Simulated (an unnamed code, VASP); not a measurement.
**BaTiO3: VASP beside the unnamed code**

```
CELL_PARAMETERS angstrom
3.99980 0.00000 0.00000
0.00000 3.99980 0.00000
0.00000 0.00000 3.93764
ATOMIC_POSITIONS crystal
Ba 0.00000 0.00000 0.00160
Ti 0.50000 0.50000 0.49296
O 0.50000 0.50000 0.01371
O 0.50000 0.00000 0.50987
O 0.00000 0.50000 0.50987
```

Change from the starting cell: z stretched by -2 %, ions relaxed.

Alike in both runs: functional PBE; k mesh 8 × 8 × 8; occupations fermi-dirac, width 0.02 eV; no spin polarisation.

The unnamed code relaxed the structure, and its values are those at the end. VASP's run is a single point on that final structure, the one shown.

|  | VASP | unnamed code |
| --- | --- | --- |
| version | VASP 6.6.1 | unnamed code |
| potentials or method | VASP PAW PBE potentials, release 64 (Ba_sv, Ti_sv, O_h) | plane-wave PAW, scalar-relativistic |
| plane-wave cutoff (eV) | 1340 | 420 |
| valence electrons in the cell | 40 | 40 |

The unnamed code gave:

| Property | Result |
| --- | --- |
| gap on the k mesh at the Fermi level (eV) | 1.87 |
| pressure (GPa) | 5.8 |
| rms of the force components (eV/Å) | 0.000 |

**Question.** What did VASP give for the same quantities?

**Answer.** gap on the k mesh at the Fermi level (eV): 1.80; pressure (GPa): 7.5; rms of the force components (eV/Å): 0.007.

The functional is the same, so the differences come from potentials, cutoffs and numerics. The unnamed code's warnings: stress scf threshold loose.

Neither program's run includes spin-orbit coupling.

Cost of the runs:

|  | VASP | unnamed code |
| --- | --- | --- |
| wall time | not given | 55 s |
| run on | 1 core | 1 thread |
| processor | Intel Xeon Platinum 8259CL (Skylake/Cascade Lake) | Intel Xeon Platinum 8488C (Sapphire Rapids) |
| launch command | `mpirun -np 1 vasp_std > vasp.out` | `dft run input.yaml --threads 1 --pin off --max-ram 3072MiB --backend cpu --events-out ev --progress --plain --runs-dir out` |

Each time is that of a single run on a host shared with other jobs, which can slow it. The unnamed code's time covers its whole relaxation, of 7 steps. The unnamed code was a development build. These times show the scale of the cost.
